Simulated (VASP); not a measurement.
SnSe: single point with LDA

SnSe, a slab with vacuum:

```xyz
4
Lattice="4.1271 0.0000 0.0000 0.0000 4.1271 0.0000 0.0000 0.0000 11.1443" Properties=species:S:1:pos:R:3 pbc="T T T"
Sn    2.0635    0.0000    4.2144
Sn    0.0000    2.0635    6.9299
Se    2.0635    0.0000    6.9293
Se    0.0000    2.0635    4.2150
```

This cell differs from its parent crystal: strain -0.015 along x and y, +0.015 along z.

* Program: VASP 6.6.1
* Task: single point
* Functional: LDA
* Potentials or basis: VASP PAW LDA potentials, release 64 (Sn_d, Se)
* Cutoff: 520 eV
* k mesh: 6 × 6 × 4
* Occupations: gaussian, width 0.05 eV
* Spin: no spin polarisation
* Dipole correction: no
* Further INCAR settings: ALGO = Normal; EDIFF = 1e-06; NBANDS = 28

```json
{
 "Largest force": "0.102 eV/Å",
 "Band gap on the k mesh": "1.32 eV (least direct gap 1.48 eV)"
}
```

Forces in eV/Å, atoms in the order of the input:
```
Sn   0.000  0.000  0.091
Sn   0.000  0.000 -0.091
Se   0.000  0.000 -0.102
Se   0.000  0.000  0.102
```

Levels at points of the mesh, in eV from the valence-band top:
```tsv
k point	band 16	band 17	band 18	band 19	band 20	band 21	band 22	band 23	band 24	band 25
(0.00, 0.00, 0.00)	-3.37	-3.37	-2.17	-2.17	-0.69	1.45	3.50	3.60	4.98	4.98
(0.50, 0.00, 0.00)	-2.64	-1.70	-1.70	-0.01	-0.01	1.49	1.49	1.93	1.93	2.61
(0.50, 0.50, 0.00)	-5.39	-3.94	-3.94	-1.93	-1.93	3.37	3.37	4.30	4.30	5.66
(0.00, 0.00, 0.50)	-3.37	-3.37	-2.17	-2.17	-0.70	1.34	3.50	4.65	4.70	4.98
(0.50, 0.00, 0.50)	-2.63	-1.70	-1.70	-0.02	-0.02	1.50	1.50	1.93	1.93	2.56
(0.50, 0.50, 0.50)	-5.39	-3.94	-3.94	-1.93	-1.93	3.34	3.34	4.33	4.33	5.60
```

Wall time 56 s on 1 thread of Intel(R) Xeon(R) 6975P-C (Granite Rapids), on a shared host, peak memory 0.31 GiB.

Caveat: the cell differs from its parent crystal (strain -0.015 along x and y, +0.015 along z); there is no dipole correction, which matters where the two faces differ; spin-orbit coupling is left out, which moves the levels of the heavy elements.
